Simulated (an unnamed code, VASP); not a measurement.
## Hg: VASP beside the unnamed code

Contents of INCAR:

```
SYSTEM = Hg
ALGO = Normal
EDIFF = 1E-6
ENCUT = 550
GGA = PS
GGA_COMPAT = .FALSE.
ISIF = 2
ISMEAR = -1
LASPH = .TRUE.
LCHARG = .FALSE.
LREAL = .FALSE.
LWAVE = .FALSE.
NBANDS = 27
NELM = 120
PREC = Accurate
SIGMA = 0.08
```

Contents of KPOINTS:

```
k-points
0
G
  15 15 8
  0 0 0
```

POSCAR

```
Hg
1.0
    2.8049720070      0.0000000000      0.0000000000
   -1.4024860035      2.4291770150      0.0000000000
    0.0000000000      0.0000000000      4.7283612548
Hg
2
Direct
    0.3333333333      0.6666666667      0.2500000000
    0.6666666667      0.3333333333      0.7500000000
```

Input for the unnamed code:

```yaml
crystal:
  lattice:
    - [2.804972007, 0.0, 0.0]
    - [-1.4024860035, 2.429177015, 0.0]
    - [0.0, 0.0, 4.7283612548]
  atoms:
    - { symbol: Hg, position: [0.3333333333, 0.6666666667, 0.25] }
    - { symbol: Hg, position: [0.6666666667, 0.3333333333, 0.75] }
kpoints:
  mp_grid: { grid: [15, 15, 8] }
scf:
  occupations: { method: fermi_dirac, width: 0.08 }
hamiltonian:
  xc: pbesol
  pseudopotentials: { kind: paw }
output:
  forces: true
  stress: true
  eigenvalues: true
  populations: true
```

Change from the starting cell: volume scaled by 0.68, PAW files.

Alike in both runs: task single point; functional PBEsol; k mesh 15 × 15 × 8; occupations fermi-dirac, width 0.08 eV; no spin polarisation.

|  | VASP | unnamed code |
| --- | --- | --- |
| version | VASP 6.6.1 | unnamed code |
| potentials or method | VASP PAW PBE potentials, release 64 (Hg_sv_GW) | PAW with the unnamed code's default frozen-core files, scalar-relativistic |
| plane-wave cutoff (eV) | 550 | 420 |
| valence electrons in the cell | 40 | 40 |

```csv
,VASP,unnamed code,unnamed code less VASP
pressure (GPa),51.9,52.1,+0.27
"traceless stress, the component that is largest in VASP (GPa)",-0.09,-0.03,+0.067
```

VASP's potentials were made for PBE, not for PBEsol. Both programs put the cell under a high pressure, so it lies far from rest at this level. With one functional, cell and mesh, what is left measures potentials, basis and numerics.

Neither program's run includes spin-orbit coupling.

Time and hardware:

- unnamed code: 6.2 s of wall time on 1 thread of an Arm Neoverse V1, started by `dft run input.yaml --threads 1 --pin off --max-ram 2048MiB --backend cpu --events-out ev --progress --plain --runs-dir out`.

Each run was timed once on a shared host, so it is rough. A run may also have computed things that aren't shown. The unnamed code was a development build. These times show the scale of the cost.
